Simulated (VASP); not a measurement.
# GaP in VASP: relaxation of the atoms with LDA

Aim: the relaxation of the atoms of GaP with LDA.

Program: VASP 6.6.1. These are calculated values, not measurements. Logs are shortened: lines on timing, memory, paths and dates and some standing lists are left out, and cuts for length are marked.

## (1) The cell of the first run

The cell holds a slab with vacuum, 6 atoms: a = 3.812 Å, b = 5.391 Å, c = 19.812 Å, α = 90.00°, β = 90.00°, γ = 90.00°.

## (2) Relaxation of the atoms, LDA

Contents of INCAR:

```
SYSTEM = GaP
PREC = Accurate
ENCUT = 450
EDIFF = 1E-7
ISMEAR = -1
SIGMA = 0.02
LREAL = .False.
LASPH = .True.
NELM = 120
ALGO = Normal
ISIF = 2
LWAVE = .False.
LCHARG = .False.
LDIPOL = .True.
IDIPOL = 3
DIPOL = 0.5 0.5 0.500
IBRION = 2
NSW = 60
EDIFFG = -0.01
GGA_COMPAT = .False.
NELMIN = 4
NELMDL = -8
KPAR = 4
```

Contents of KPOINTS:

```
Automatic mesh
0
Gamma
  8 6 1
  0 0 0
```

Contents of POSCAR:

```
GaP
1.0
    3.8120652633      0.0000000000      0.0000000000
    0.0000000000      5.3910743960      0.0000000000
    0.0000000000      0.0000000000     19.8121000000
Ga P
3 3
Direct
    0.2500000000      0.1250000000      0.4037945179
    0.7500000000      0.6250000000      0.5000000000
    0.2500000000      0.1250000000      0.5962054821
    0.7500000000      0.8750000000      0.4037945179
    0.2500000000      0.3750000000      0.5000000000
    0.7500000000      0.8750000000      0.5962054821
```

Potentials or basis: VASP PAW LDA potentials, release 64 (Ga_d, P).

On the command line:

```sh
$ cat potpaw_LDA.64/Ga_d/POTCAR potpaw_LDA.64/P/POTCAR > POTCAR
$ mpirun -np 4 vasp_std > vasp.out
```

OUTCAR:

```text
SYSTEM = GaP
   PREC = Accurate
   ENCUT = 450
   EDIFF = 1E-7
   ISMEAR = -1
   LREAL = .False.
   LASPH = .True.
   NELM = 120
   ISIF = 2
   IBRION = 2
   NSW = 60
   EDIFFG = -0.01
   NELMIN = 4
   NELMDL = -8

 ion  position               nearest neighbor table
   1  0.250  0.125  0.404-   4 2.33   4 2.33   5 2.33
   2  0.750  0.625  0.500-   5 2.33   5 2.33   6 2.33   4 2.33
   3  0.250  0.125  0.596-   6 2.33   6 2.33   5 2.33
   4  0.750  0.875  0.404-   1 2.33   1 2.33   2 2.33
   5  0.250  0.375  0.500-   2 2.33   2 2.33   3 2.33   1 2.33
   6  0.750  0.875  0.596-   3 2.33   3 2.33   2 2.33

  LATTYP: Found a simple orthorhombic cell.
 ALAT       =     3.8120652633
 B/A-ratio  =     1.4142135624
 C/A-ratio  =     5.1972090275

  Lattice vectors:

 A1 = (   3.8120652633,   0.0000000000,   0.0000000000)
 A2 = (   0.0000000000,   5.3910743960,   0.0000000000)
 A3 = (   0.0000000000,   0.0000000000,  19.8121000000)

Analysis of symmetry for initial positions (statically):
=====================================================================
 Subroutine PRICEL returns:
 Original cell was already a primitive cell.

 Routine SETGRP: Setting up the symmetry group for a
 simple orthorhombic supercell.

 Subroutine GETGRP returns: Found  4 space group operations
 (whereof  2 operations were pure point group operations)
 out of a pool of  8 trial point group operations.

The static configuration has the point symmetry C_1h.
 The point group associated with its full space group is C_2v.

Analysis of symmetry for dynamics (positions and initial velocities):
=====================================================================
 Subroutine PRICEL returns:
 Original cell was already a primitive cell.

 Routine SETGRP: Setting up the symmetry group for a
 simple orthorhombic supercell.

 Subroutine GETGRP returns: Found  4 space group operations
 (whereof  2 operations were pure point group operations)
 out of a pool of  8 trial point group operations.

The dynamic configuration has the point symmetry C_1h.
 The point group associated with its full space group is C_2v.

 Subroutine INISYM returns: Found  4 space group operations
 (whereof  2 operations are pure point group operations),
 and found     1 'primitive' translations

----------------------------------------------------------------------------------------

                                     Primitive cell

  volume of cell :     407.1610

  direct lattice vectors                    reciprocal lattice vectors
     3.812065263  0.000000000  0.000000000     0.262324995  0.000000000  0.000000000
     0.000000000  5.391074396  0.000000000     0.000000000  0.185491783  0.000000000
     0.000000000  0.000000000 19.812100000     0.000000000  0.000000000  0.050474205

  length of vectors
     3.812065263  5.391074396 19.812100000     0.262324995  0.185491783  0.050474205

  position of ions in fractional coordinates (direct lattice)
     0.250000000  0.125000000  0.403794518
     0.750000000  0.625000000  0.500000000
     0.250000000  0.125000000  0.596205482
     0.750000000  0.875000000  0.403794518
     0.250000000  0.375000000  0.500000000
     0.750000000  0.875000000  0.596205482

  ion indices of the primitive-cell ions
   primitive index   ion index
                 1           1
                 2           2
                 3           3
                 4           4
                 5           5
                 6           6

----------------------------------------------------------------------------------------

 KPOINTS: Automatic mesh

Automatic generation of k-mesh.
 Grid dimensions read from file:
 generate k-points for:    8    6    1

 Generating k-lattice:

  Cartesian coordinates                     Fractional coordinates (reciprocal lattice)
     0.032790624  0.000000000  0.000000000     0.125000000  0.000000000  0.000000000
     0.000000000  0.030915297  0.000000000     0.000000000  0.166666667  0.000000000
     0.000000000  0.000000000  0.050474205     0.000000000  0.000000000  1.000000000

  Length of vectors
     0.032790624  0.030915297  0.050474205

  Shift w.r.t. Gamma in fractional coordinates (k-lattice)
     0.000000000  0.000000000  0.000000000

 Subroutine IBZKPT returns following result:
 ===========================================

 Found     20 irreducible k-points:

 Following reciprocal coordinates:
            Coordinates               Weight
  0.000000  0.000000  0.000000      1.000000
  0.125000  0.000000  0.000000      2.000000
  0.250000  0.000000  0.000000      2.000000
  0.375000  0.000000  0.000000      2.000000
  0.500000  0.000000  0.000000      1.000000
  0.000000  0.166667  0.000000      2.000000
[... 12 lines left out ...]
  0.375000  0.500000  0.000000      2.000000
  0.500000  0.500000  0.000000      1.000000
   k-points           NKPTS =     20   k-points in BZ     NKDIM =     20   number of bands    NBANDS=     32
   number of dos      NEDOS =    301   number of ions     NIONS =      6
   total plane-waves  NPLWV = 156800
   dimension x,y,z NGX =    28 NGY =   40 NGZ =  140
   dimension x,y,z NGXF=    56 NGYF=   80 NGZF=  280
   ions per type =               3   3
   NGX,Y,Z   is equivalent  to a cutoff of  12.21, 12.33, 11.75 a.u.
   NGXF,Y,Z  is equivalent  to a cutoff of  24.42, 24.67, 23.50 a.u.
 SYSTEM =  GaP
   PREC   = accura    normal or accurate (medium, high low for compatibility)
   ISTART =      0    job   : 0-new  1-cont  2-samecut
   ICHARG =      2    charge: 1-file 2-atom 10-const
   ISPIN  =      1    spin polarized calculation?
   LNONCOLLINEAR =      F non collinear calculations
   LSORBIT =      F    spin-orbit coupling
   LASPH  =      T    aspherical Exc in radial PAW
   ENCUT  =  450.0 eV  33.07 Ry    5.75 a.u.   6.59  9.32 34.27*2*pi/ulx,y,z
   NELM   =    120;   NELMIN=  4; NELMDL= -8     # of ELM steps
   EDIFF  = 0.1E-06   stopping-criterion for ELM
   LREAL  =      F    real-space projection
   EDIFFG = -.1E-01   stopping-criterion for IOM
   NSW    =     60    number of steps for IOM
   IBRION =      2    ionic relax: 0-MD 1-quasi-New 2-CG
   NFREE  =      1    steps in history (QN), initial steepest desc. (CG)
   ISIF   =      2    stress and relaxation
   ISYM   =      2    0-nonsym 1-usesym 2-fastsym
   POTIM  = 0.5000    time-step for ionic-motion
   TEBEG  =    0.0;   TEEND  =   0.0 temperature during run
   PSTRESS=    0.0 pullay stress
   NELECT =      54.0000    total number of electrons
   NUPDOWN=      -1.0000    fix difference up-down
   EMIN   =  10.00;   EMAX   =-10.00  energy-range for DOS
   EFERMI =   0.00;   METHOD = LEGACY
   ISMEAR =    -1;   SIGMA  =   0.02  broadening in eV -4-tet -1-fermi 0-gaus
   EFERMI_NEDOS =   21; number of points for ismear=-14 and -15
   IALGO  =     38    algorithm
   IMIX   =      4    mixing-type and parameters
     AMIX     =   0.40;   BMIX     =  1.00
     AMIX_MAG =   1.60;   BMIX_MAG =  1.00
  volume/ion in A,a.u.               =      67.86       457.94
  Fermi-wavevector in a.u.,A,eV,Ry     =   0.834867  1.577670  9.483303  0.697003
  Thomas-Fermi vector in A             =   1.948330
   LORBIT       =      0    0 simple, 1 ext, 2 COOP (PROOUT), +10 PAW based schemes
   GGA     = CA    functional components
   LHFCALC =     F    Hartree Fock is set to
   AEXX    =    0.0000 exact exchange contribution
   IVDW    =     0    specifies the selected vdW correction
   LEPSILON=     F    determine dielectric tensor
   LRPA    =     F    only Hartree local field effects (RPA)
 conjugate gradient relaxation of ions
 non-spin polarized calculation
  energy-cutoff  :      450.00
  volume of cell :      407.16
 maximum number of plane-waves:      8878
 NGX is ok and might be reduce to    28
   NGX = 13   NGY = 19   NGZ = 69

--------------------------------------- Ionic step        1  -------------------------------------------

 number of electron      54.0000036 magnetization

 Free energy of the ion-electron system (eV)
  ---------------------------------------------------
  ext. energy  EPLUGINS =         0.00000000
  ---------------------------------------------------
  free energy    TOTEN  =       -27.38232317 eV

  energy without entropy =      -27.37704555  energy(sigma->0) =      -27.37968436

------------------------ aborting loop because EDIFF is reached ----------------------------------------

  FORCE on cell =-STRESS in cart. coord.  units (eV):
  Direction    XX          YY          ZZ          XY          YZ          ZX
  --------------------------------------------------------------------------------------
  -------------------------------------------------------------------------------------
  Total       -2.7157020     -3.7038121      1.3834711      0.0000000      0.0000000      0.0000000
  in kB      -10.6862796    -14.5744899      5.4439546      0.0000000      0.0000000      0.0000000
  external PRESSURE =      -6.6056049 kB  Pullay stress =       0.0000000 kB
[... 101 lines left out ...]
  FREE ENERGIE OF THE ION-ELECTRON SYSTEM (eV)
  ---------------------------------------------------
  free  energy   TOTEN  =       -28.1755855517 eV

  energy  without entropy=      -28.1755855421  energy(sigma->0) =      -28.17558555

 dipolmoment           0.000000      0.000000      0.000000 electrons x Angstroem

[... ionic steps 4 to 10 ...]

--------------------------------------- Ionic step       11  -------------------------------------------

 number of electron      54.0000016 magnetization

------------------------ aborting loop because EDIFF is reached ----------------------------------------

  FORCE on cell =-STRESS in cart. coord.  units (eV):
  Direction    XX          YY          ZZ          XY          YZ          ZX
  --------------------------------------------------------------------------------------
  -------------------------------------------------------------------------------------
  Total       -2.6478477     -2.0408428     -0.0842358      0.0000000      0.0000000      0.0000000
  in kB      -10.4192729     -8.0307106     -0.3314676      0.0000000      0.0000000      0.0000000
  external PRESSURE =      -6.2604837 kB  Pullay stress =       0.0000000 kB
[... 65 lines left out ...]
  energy  without entropy=      -28.6517700277  energy(sigma->0) =      -28.65179627

--------------------------------------- Ionic step       13  -------------------------------------------

 number of electron      54.0000016 magnetization

 dipolmoment           0.000000      0.000000     -0.000000 electrons x Angstroem

 Free energy of the ion-electron system (eV)
  ---------------------------------------------------
  ext. energy  EPLUGINS =         0.00000000
  ---------------------------------------------------
  free energy    TOTEN  =       -28.65183061 eV

  energy without entropy =      -28.65178115  energy(sigma->0) =      -28.65180588

 E-fermi :  -2.4776     XC(G=0):  -3.7550

 val. band max:       -2.5849206754   @ k =   0.0000   0.0000   0.0000
 cond. band min:      -2.3703636255   @ k =   0.5000   0.0000   0.0000
 fundamental gap:      0.2145570499
 Fermi energy:        -2.4776412981

 k-point     1 :       0.0000    0.0000    0.0000
  band No.  band energies     occupation
      1     -17.4576      2.00000
      2     -17.4065      2.00000
      3     -17.4035      2.00000
      4     -17.2999      2.00000
      5     -17.2977      2.00000
      6     -17.2945      2.00000
[... 689 lines left out ...]
     31       0.9741      0.00000
     32       1.2386      0.00000

------------------------ aborting loop because EDIFF is reached ----------------------------------------

 vacuum level on the upper side and lower side of the slab       (xc-potential included)        -0.021        -0.021

  FORCE on cell =-STRESS in cart. coord.  units (eV):
  Direction    XX          YY          ZZ          XY          YZ          ZX
  --------------------------------------------------------------------------------------
  -------------------------------------------------------------------------------------
  Total       -2.6595149     -2.0237811     -0.0621530      0.0000000      0.0000000      0.0000000
  in kB      -10.4651836     -7.9635727     -0.2445717      0.0000000      0.0000000      0.0000000
  external PRESSURE =      -6.2244427 kB  Pullay stress =       0.0000000 kB

 VOLUME and BASIS-vectors are now :
 -----------------------------------------------------------------------------
  energy-cutoff  :      450.00
  volume of cell :      407.16
      direct lattice vectors                 reciprocal lattice vectors
     3.812065263  0.000000000  0.000000000     0.262324995  0.000000000  0.000000000
     0.000000000  5.391074396  0.000000000     0.000000000  0.185491783  0.000000000
     0.000000000  0.000000000 19.812100000     0.000000000  0.000000000  0.050474205
[... 12 lines left out ...]
  FREE ENERGIE OF THE ION-ELECTRON SYSTEM (eV)
  ---------------------------------------------------
  free  energy   TOTEN  =       -28.6518306130 eV

  energy  without entropy=      -28.6517811546  energy(sigma->0) =      -28.65180588

 reached required accuracy - stopping structural energy minimisation

 vacuum level on the upper side and lower side of the slab         2.938         2.938
```

Wall time 10 min (4 MPI ranks of Intel Xeon Platinum 8488C (Sapphire Rapids), shared host); peak memory 0.42 GiB.

What came out:

```yaml
Free_energy: -28.6518 eV
Energy_gained_by_relaxing: 211.6 meV/atom
Ionic_steps: 13
Largest_force_after_relaxing: 0.004 eV/Å
Band_gap_on_the_k_mesh: 0.21 eV (least direct gap 0.72 eV)
```

Forces on the atoms (eV/Å):
```
Ga   0.000 -0.002  0.001
Ga   0.000  0.001  0.000
Ga   0.000 -0.002 -0.001
P    0.000  0.001 -0.004
P    0.000  0.002  0.000
P    0.000  0.001  0.004
```

The path:
| step | energy change (eV) | largest force (eV/Å) | pressure (GPa) |
| --- | --- | --- | --- |
| 1 | 0.0000 | 1.6426 | -0.66 |
| 2 | -0.4486 | 1.2933 | -0.58 |
| 3 | -0.7933 | 1.3819 | -0.35 |
| 4 | -1.1261 | 0.7226 | -0.76 |
| 5 | -1.2060 | 0.5062 | -1.06 |
| 6 | -1.2414 | 0.3250 | -0.97 |
| 7 | -1.2613 | 0.1883 | -0.82 |
| 8 | -1.2663 | 0.0890 | -0.75 |
| 9 | -1.2668 | 0.1091 | -0.73 |
| 10 | -1.2694 | 0.0292 | -0.64 |
| 11 | -1.2694 | 0.0382 | -0.63 |
| 12 | -1.2695 | 0.0148 | -0.62 |
| 13 | -1.2695 | 0.0045 | -0.62 |

Final structure:
```
CELL_PARAMETERS angstrom
3.81207 0.00000 0.00000
0.00000 5.39107 0.00000
0.00000 0.00000 19.81210
ATOMIC_POSITIONS crystal
Ga 0.25000 0.08859 0.42100
Ga 0.75000 0.66783 0.50000
Ga 0.25000 0.08859 0.57900
P 0.75000 0.87227 0.39322
P 0.25000 0.41046 0.50000
P 0.75000 0.87227 0.60678
```

Caveat: semilocal functionals underestimate gaps, and a narrow one can read as zero.
